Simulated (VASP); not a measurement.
**KF: single point with PBEsol**

Crystal: KF.

```xyz
2
Lattice="0.0000 2.9354 2.9354 2.9354 0.0000 2.9354 2.9354 2.9354 0.0000" Properties=species:S:1:pos:R:3 pbc="T T T"
K     0.0000    0.0000    0.0000
F     1.4677    1.4677    1.4677
```

```
Program             : VASP 6.6.1
Task                : single point
Functional          : PBEsol
Potentials or basis : VASP PAW PBE potentials, release 64 (K_sv, F)
Cutoff              : 600 eV
k mesh              : 4 × 4 × 4
Occupations         : gaussian, width 0.01 eV
Spin                : no spin polarisation
```

| Property | Result |
| --- | --- |
| Pressure | -0.3 GPa |
| Band gap on the k mesh | 5.21 eV, indirect (least direct gap 5.43 eV) |

Levels at points of the mesh, in eV from the valence-band top:
```tsv
k point	band 6	band 7	band 8	band 9	band 10	band 11
(0.00, 0.00, 0.00)	-0.22	-0.22	-0.22	5.21	11.76	11.76
(0.50, 0.00, 0.00)	-0.27	-0.12	-0.12	8.08	9.23	10.91
(0.50, 0.50, 0.00)	-0.46	0.00	0.00	8.34	8.40	12.29
```

Wall time 15 s on 1 thread of Intel Xeon 8259CL (shared host), peak memory 0.2 GiB.

Caveat: the k points lie up to 0.46 Å⁻¹ apart; the PAW data sets were made with another functional, which shifts forces and pressure a little. A k mesh can miss the band edges.
